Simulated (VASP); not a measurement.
Here is a VASP 6.6.1 calculation.

INCAR

```
PREC = Accurate
ENCUT = 520
EDIFF = 1E-6
ISMEAR = 0
SIGMA = 0.1
LREAL = F
LASPH = T
NELM = 100
ALGO = Normal
ISIF = 2
LWAVE = F
LCHARG = F
LDIPOL = T
IDIPOL = 3
DIPOL = 0.5 0.5 0.500
GGA = PE
NBANDS = 21
```

File KPOINTS:

```
Automatic mesh
0
Gamma
  12 12 1
```

POSCAR

```
Ge
1.0
    4.0510000000      0.0000000000      0.0000000000
   -2.0255000000      3.5082689107      0.0000000000
    0.0000000000      0.0000000000     28.0000000000
Ge
2
Direct
    0.3333333333      0.6666666667      0.5000000000
    0.6666666667      0.3333333333      0.5000000000
```

Potentials or basis: VASP PAW PBE potentials, release 64 (Ge_d).

The run is started by

```console
$ cat potpaw_PBE.64/Ge_d/POTCAR > POTCAR
$ mpirun -np 1 vasp_std > vasp.out
```

What does it give for the band gap on the k mesh?

Zero (bands 14 and 15 overlap by 1.15 eV).

Time and hardware: the PBE single point behind this (2 atoms in its input) took 2.9 min of wall time on one MPI rank of Intel Xeon Platinum 8375C (Ice Lake). The host was shared with other jobs, which can slow a run.
